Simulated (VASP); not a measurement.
A run of VASP 6.6.1 is set up as follows.

INCAR

```
ALGO = Normal
EDIFF = 1E-7
EDIFFG = -0.005
ENCUT = 500
GGA = PE
GGA_COMPAT = False
IBRION = 2
ISIF = 4
ISMEAR = -1
LASPH = True
LCHARG = False
LREAL = False
LWAVE = False
NELM = 120
NELMIN = 4
NSW = 50
PREC = Accurate
SIGMA = 0.08
```

Contents of KPOINTS:

```
k-points
0
Gamma
  16 16 15
```

File POSCAR:

```
Pd
1.0
    2.5430377365      0.0000000000      0.0000000000
   -1.2715188683      2.2023352826      0.0000000000
    0.0000000000      0.0000000000      2.4918422460
Pd
1
Direct
    0.0000000000      0.0000000000      0.0000000000
```

Potentials or basis: VASP PAW PBE potentials, release 64 (Pd).

Command:

```console
$ cat potpaw_PBE.64/Pd/POTCAR > POTCAR
$ mpirun -np 1 vasp_std > vasp.out
```

**Question.** Predict the band gap on the k mesh.

**Answer.** Zero (bands 5 and 6 overlap by 2.66 eV).

The path:
```
step  energy change (eV)  largest force (eV/Å)  pressure (GPa)  volume (Å³)
   1              0.0000                0.0000           39.20        13.96
   2              0.0033                0.0000           38.86        13.96
   3             -0.0017                0.0000           38.98        13.96
```

Timing: the PBE cell relaxation behind this took 84 s of wall time on one MPI rank of Intel Xeon 8259CL. The host was shared, so the time is rough.
